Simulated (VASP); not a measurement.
# GaN in VASP: a series of runs

GaN is run at these levels: r2SCAN; tasks: single point.

Everything below comes from runs of VASP 6.6.1. Logs are shortened: lines on timing, memory, paths and dates and some standing lists are left out, and cuts for length are marked.

### Step 1. The cell of the first run

The cell holds a slab with vacuum, 6 atoms: a = 3.180 Å, b = 4.498 Å, c = 19.180 Å, α = 90.00°, β = 90.00°, γ = 90.00°.

### Step 2. Single point, r2SCAN

File POSCAR:

```
GaN
1.0
    3.1804901246      0.0000000000      0.0000000000
    0.0000000000      4.4978922693      0.0000000000
    0.0000000000      0.0000000000     19.1805000000
Ga N
3 3
Direct
    0.2500000000      0.0926862072      0.4253861889
    0.7500000000      0.6379772450      0.4999998985
    0.2500000000      0.0926855335      0.5746138628
    0.7500000000      0.8910663671      0.4152987300
    0.2500000000      0.3945189593      0.4999999545
    0.7500000000      0.8910656878      0.5847013653
```

File INCAR.step1:

```
SYSTEM = GaN
PREC     = Accurate       ! precision mode
ENCUT    = 520            ! plane-wave cutoff, eV
ISMEAR   = -1             ! smearing method
SIGMA    = 0.02           ! smearing width, eV
LREAL    = .False.        ! projectors in reciprocal space
LASPH    = .True.         ! aspherical terms in the spheres
NELM     = 80             ! most SCF steps
LDIPOL   = .True.       
IDIPOL   = 3            
DIPOL    = 0.5 0.5 0.500
NBANDS   = 36             ! bands
GGA      = PE             ! functional
ALGO     = Normal         ! electronic algorithm
EDIFF    = 1E-4           ! SCF threshold, eV
LWAVE    = .True.         ! write WAVECAR
LCHARG   = .False.        ! write CHGCAR
```

File INCAR.step2:

```
SYSTEM = GaN
PREC     = Accurate       ! precision mode
ENCUT    = 520            ! plane-wave cutoff, eV
EDIFF    = 1E-6           ! SCF threshold, eV
ISMEAR   = -1             ! smearing method
SIGMA    = 0.02           ! smearing width, eV
LREAL    = .False.        ! projectors in reciprocal space
LASPH    = .True.         ! aspherical terms in the spheres
NELM     = 80             ! most SCF steps
ALGO     = Normal         ! electronic algorithm
ISIF     = 2              ! what is computed and relaxed
LWAVE    = .False.        ! write WAVECAR
LCHARG   = .False.        ! write CHGCAR
LDIPOL   = .True.       
IDIPOL   = 3            
DIPOL    = 0.5 0.5 0.500
METAGGA  = R2SCAN         ! meta-GGA
LMIXTAU  = .True.       
NBANDS   = 36             ! bands
ISTART   = 1
```

File KPOINTS:

```
Automatic mesh
0
Gamma
  8 6 1
  0 0 0
```

Potentials or basis: VASP PAW PBE potentials, release 64 (Ga_d, N).

Started as:

```bash
$ cat potpaw_PBE.64/Ga_d/POTCAR potpaw_PBE.64/N/POTCAR > POTCAR
$ cp INCAR.step1 INCAR
$ mpirun -np 1 vasp_std > vasp.out
$ cp INCAR.step2 INCAR
$ mpirun -np 1 vasp_std > vasp.out
```

OUTCAR:

```text
SYSTEM = GaN
   PREC = Accurate
   ENCUT = 520
   EDIFF = 1E-6
   ISMEAR = -1
   LREAL = .False.
   LASPH = .True.
   NELM = 80
   ISIF = 2
   METAGGA = R2SCAN
   ISTART = 1

 ion  position               nearest neighbor table
   1  0.250  0.093  0.425-   4 1.84   4 1.84   5 1.97   3 2.86
   2  0.750  0.638  0.500-   5 1.93   5 1.93   4 1.98   6 1.98
   3  0.250  0.093  0.575-   6 1.84   6 1.84   5 1.97   1 2.86
   4  0.750  0.891  0.415-   1 1.84   1 1.84   2 1.98
   5  0.250  0.395  0.500-   2 1.93   2 1.93   1 1.97   3 1.97
   6  0.750  0.891  0.585-   3 1.84   3 1.84   2 1.98

  LATTYP: Found a simple orthorhombic cell.
 ALAT       =     3.1804901246
 B/A-ratio  =     1.4142135624
 C/A-ratio  =     6.0306742824

  Lattice vectors:

 A1 = (   3.1804901246,   0.0000000000,   0.0000000000)
 A2 = (   0.0000000000,   4.4978922693,   0.0000000000)
 A3 = (   0.0000000000,   0.0000000000,  19.1805000000)

Analysis of symmetry for initial positions (statically):
=====================================================================
 Subroutine PRICEL returns:
 Original cell was already a primitive cell.

 Routine SETGRP: Setting up the symmetry group for a
 simple orthorhombic supercell.

 Subroutine GETGRP returns: Found  4 space group operations
 (whereof  2 operations were pure point group operations)
 out of a pool of  8 trial point group operations.

The static configuration has the point symmetry C_1h.
 The point group associated with its full space group is C_2v.

Analysis of symmetry for dynamics (positions and initial velocities):
=====================================================================
 Subroutine PRICEL returns:
 Original cell was already a primitive cell.

 Routine SETGRP: Setting up the symmetry group for a
 simple orthorhombic supercell.

 Subroutine GETGRP returns: Found  4 space group operations
 (whereof  2 operations were pure point group operations)
 out of a pool of  8 trial point group operations.

The dynamic configuration has the point symmetry C_1h.
 The point group associated with its full space group is C_2v.

 Subroutine INISYM returns: Found  4 space group operations
 (whereof  2 operations are pure point group operations),
 and found     1 'primitive' translations

----------------------------------------------------------------------------------------

                                     Primitive cell

  volume of cell :     274.3867

  direct lattice vectors                    reciprocal lattice vectors
     3.180490125  0.000000000  0.000000000     0.314416949  0.000000000  0.000000000
     0.000000000  4.497892269  0.000000000     0.000000000  0.222326356  0.000000000
[... 101 lines left out ...]
   EMIN   =  10.00;   EMAX   =-10.00  energy-range for DOS
   EFERMI =   0.00;   METHOD = LEGACY
   ISMEAR =    -1;   SIGMA  =   0.02  broadening in eV -4-tet -1-fermi 0-gaus
   EFERMI_NEDOS =   21; number of points for ismear=-14 and -15
   IALGO  =     38    algorithm
   IMIX   =      4    mixing-type and parameters
     AMIX     =   0.40;   BMIX     =  1.00
     AMIX_MAG =   1.60;   BMIX_MAG =  1.00
  volume/ion in A,a.u.               =      45.73       308.61
  Fermi-wavevector in a.u.,A,eV,Ry     =   0.952252  1.799495 12.337535  0.906783
  Thomas-Fermi vector in A             =   2.080797
   LORBIT       =      0    0 simple, 1 ext, 2 COOP (PROOUT), +10 PAW based schemes
   METAGGA = R2SCAN    functional components
   LHFCALC =     F    Hartree Fock is set to
   AEXX    =    0.0000 exact exchange contribution
   IVDW    =     0    specifies the selected vdW correction
   LEPSILON=     F    determine dielectric tensor
   LRPA    =     F    only Hartree local field effects (RPA)
 non-spin polarized calculation
  energy-cutoff  :      520.00
  volume of cell :      274.39
 maximum number of plane-waves:      7460
 NGX is ok and might be reduce to    24
   NGX = 11   NGY = 17   NGZ = 71

 number of electron      53.9999988 magnetization

 dipolmoment           0.000000      0.000000      0.000007 electrons x Angstroem

 Free energy of the ion-electron system (eV)
  ---------------------------------------------------
  ext. energy  EPLUGINS =         0.00000000
  ---------------------------------------------------
  free energy    TOTEN  =       -61.91662825 eV

  energy without entropy =      -61.91662825  energy(sigma->0) =      -61.91662825

 E-fermi :  -2.5601     XC(G=0):  -3.8295

 val. band max:       -3.0010124458   @ k =   0.0000   0.5000   0.0000
 cond. band min:      -1.4269648219   @ k =   0.0000   0.0000   0.0000
 fundamental gap:      1.5740476239
 Fermi energy:        -2.5600909417

 k-point     1 :       0.0000    0.0000    0.0000
  band No.  band energies     occupation
      1     -19.6340      2.00000
      2     -18.8865      2.00000
      3     -18.8287      2.00000
      4     -17.3218      2.00000
      5     -17.3218      2.00000
      6     -17.2939      2.00000
[... 769 lines left out ...]
     35       6.1107      0.00000
     36       6.9084      0.00000

------------------------ aborting loop because EDIFF is reached ----------------------------------------

 vacuum level on the upper side and lower side of the slab       (xc-potential included)        -0.056        -0.056

  FORCE on cell =-STRESS in cart. coord.  units (eV):
  Direction    XX          YY          ZZ          XY          YZ          ZX
  --------------------------------------------------------------------------------------
  -------------------------------------------------------------------------------------
  Total        1.8230358     -0.8511885      0.2257649      0.0000000      0.0000000      0.0000000
  in kB       10.6449288     -4.9701938      1.3182686      0.0000000      0.0000000      0.0000000
  external PRESSURE =       2.3310012 kB  Pullay stress =       0.0000000 kB

 VOLUME and BASIS-vectors are now :
 -----------------------------------------------------------------------------
  energy-cutoff  :      520.00
  volume of cell :      274.39
      direct lattice vectors                 reciprocal lattice vectors
     3.180490125  0.000000000  0.000000000     0.314416949  0.000000000  0.000000000
     0.000000000  4.497892269  0.000000000     0.000000000  0.222326356  0.000000000
     0.000000000  0.000000000 19.180500000     0.000000000  0.000000000  0.052136284

 POSITION                                       TOTAL-FORCE (eV/Angst)
 -----------------------------------------------------------------------------------
      0.79512      0.41689      8.15912        -0.000000      0.048934     -0.044978
      2.38537      2.86955      9.59025         0.000000      0.005907      0.000000
      0.79512      0.41689     11.02138        -0.000000      0.048934      0.044978
      2.38537      4.00792      7.96564         0.000000     -0.051753     -0.065989
      0.79512      1.77450      9.59025         0.000000     -0.000268      0.000000
      2.38537      4.00792     11.21486         0.000000     -0.051753      0.065989
 -----------------------------------------------------------------------------------
    total drift:                                0.000000     -0.005006      0.001438

  FREE ENERGIE OF THE ION-ELECTRON SYSTEM (eV)
  ---------------------------------------------------
  free  energy   TOTEN  =       -61.9166282518 eV

  energy  without entropy=      -61.9166282518  energy(sigma->0) =      -61.91662825

 vacuum level on the upper side and lower side of the slab         2.671         2.671
```

OUTCAR.step1:

```text
SYSTEM = GaN
   PREC = Accurate
   ENCUT = 520
   ISMEAR = -1
   LREAL = .False.
   LASPH = .True.
   NELM = 80
[... 1019 lines left out ...]
      0.79512      1.77450      9.59025         0.000000      0.097649      0.000000
      2.38537      4.00792     11.21486        -0.000000     -0.161172      0.358471
 -----------------------------------------------------------------------------------
    total drift:                                0.000000      0.004415      0.001427

  FREE ENERGIE OF THE ION-ELECTRON SYSTEM (eV)
  ---------------------------------------------------
  free  energy   TOTEN  =       -33.1816400727 eV

  energy  without entropy=      -33.1816400727  energy(sigma->0) =      -33.18164007

 vacuum level on the upper side and lower side of the slab         2.179         2.179
```

OSZICAR.step1:

```text
N       E                     dE             d eps       ncg     rms          rms(c)
DAV:   1     0.492805986760E+03    0.49281E+03   -0.25580E+04  1524   0.165E+03
DAV:   2     0.550453176693E+02   -0.43776E+03   -0.41731E+03  1764   0.419E+02
DAV:   3    -0.331506565128E+02   -0.88196E+02   -0.86308E+02  1692   0.167E+02
DAV:   4    -0.408556735544E+02   -0.77050E+01   -0.76559E+01  2124   0.512E+01
DAV:   5    -0.409843964793E+02   -0.12872E+00   -0.12854E+00  1888   0.693E+00    0.144E+01
DAV:   6    -0.331007123639E+02    0.78837E+01   -0.26046E+01  2536   0.611E+01    0.407E+00
DAV:   7    -0.333218929545E+02   -0.22118E+00   -0.43058E+00  1676   0.125E+01    0.368E+00
DAV:   8    -0.332176829065E+02    0.10421E+00   -0.45401E-01  2244   0.863E+00    0.129E+00
DAV:   9    -0.331792602882E+02    0.38423E-01   -0.18211E-01  1988   0.439E+00    0.505E-01
DAV:  10    -0.331822520396E+02   -0.29918E-02   -0.28565E-02  1584   0.172E+00    0.272E-01
DAV:  11    -0.331806079791E+02    0.16441E-02   -0.13008E-02  2032   0.149E+00    0.172E-01
DAV:  12    -0.331799226335E+02    0.68535E-03   -0.22635E-03  1888   0.564E-01    0.116E-01
DAV:  13    -0.331801076342E+02   -0.18500E-03   -0.70211E-04  1684   0.206E-01    0.873E-02
DAV:  14    -0.331809578066E+02   -0.85017E-03   -0.10344E-03  1652   0.424E-01    0.252E-02
DAV:  15    -0.331812954208E+02   -0.33761E-03   -0.25290E-04  1408   0.159E-01    0.293E-02
DAV:  16    -0.331815477851E+02   -0.25236E-03   -0.58429E-05  1144   0.561E-02    0.121E-02
DAV:  17    -0.331816400727E+02   -0.92288E-04   -0.42929E-05  1128   0.491E-02
   1 F= -.33181640E+02 E0= -.33181640E+02  d E =-.118926E-11
```

It took 22 min on 1 thread of Intel Xeon 8259CL, shared host; peak memory 0.46 GiB.

Results:

```yaml
Free_energy: -61.9166 eV
Largest_force: 0.084 eV/Å
Band_gap_on_the_k_mesh: 1.57 eV (least direct gap 2.03 eV)
```

Forces in eV/Å, atoms in the order of the input:
```
Ga   0.000  0.049 -0.045
Ga   0.000  0.006  0.000
Ga   0.000  0.049  0.045
N    0.000 -0.052 -0.066
N    0.000  0.000  0.000
N    0.000 -0.052  0.066
```

Caveat: the PAW data sets were made with another functional, which shifts forces and pressure a little.

### Step 3. Single point, r2SCAN

POSCAR is that of step 2.

File INCAR.step1:

```
SYSTEM = GaN
ALGO = Normal
EDIFF = 1E-4
ENCUT = 520
GGA = PE
ISMEAR = -1
LASPH = .True.
LCHARG = .False.
LREAL = .False.
LWAVE = .True.
NBANDS = 36
NELM = 100
PREC = Accurate
SIGMA = 0.02
```

File INCAR.step2:

```
SYSTEM = GaN
ALGO = Normal
EDIFF = 1E-7
ENCUT = 520
ISIF = 2
ISMEAR = -1
ISTART = 1
LASPH = .True.
LCHARG = .True.
LELF = .True.
LMIXTAU = .True.
LREAL = .False.
LVHAR = .True.
LWAVE = .False.
METAGGA = R2SCAN
NBANDS = 36
NELM = 100
PREC = Accurate
SIGMA = 0.02
```

File KPOINTS:

```
k-points
0
Gamma
  8 6 1
  0 0 0
```

Potentials or basis: VASP PAW PBE potentials, release 64 (Ga_d, N).

Started as:

```bash
$ cat potpaw_PBE.64/Ga_d/POTCAR potpaw_PBE.64/N/POTCAR > POTCAR
$ cp INCAR.step1 INCAR
$ mpirun -np 1 vasp_std > vasp.out
$ cp INCAR.step2 INCAR
$ mpirun -np 1 vasp_std > vasp.out
```

Run time: 24 min. Hardware: 1 thread of Intel Xeon 8259CL, shared host; peak memory 0.46 GiB.

Results (log left out):

```yaml
Free_energy: -61.9166 eV
Largest_force: 0.084 eV/Å
Band_gap_on_the_k_mesh: 1.57 eV (least direct gap 2.03 eV)
```

Forces on the atoms (eV/Å):
```
Ga   0.000  0.049 -0.045
Ga   0.000  0.006  0.000
Ga   0.000  0.049  0.045
N    0.000 -0.052 -0.066
N    0.000  0.000  0.000
N    0.000 -0.052  0.066
```

Levels at points of the mesh, in eV from the valence-band top:
```
           k point  band 24  band 25  band 26  band 27  band 28  band 29  band 30  band 31
(0.00, 0.00, 0.00)    -1.24    -0.61    -0.47    -0.45     1.57     3.72     4.25     5.60
(0.50, 0.00, 0.00)    -2.37    -1.93    -1.13    -0.05     2.33     4.37     5.08     5.46
(0.00, 0.50, 0.00)    -1.47    -1.20    -0.91     0.00     3.30     3.72     4.87     5.75
(0.50, 0.50, 0.00)    -2.56    -2.38    -0.84    -0.01     2.62     4.50     5.94     6.70
```

Caveat: the PAW data sets were made with another functional, which shifts forces and pressure a little.
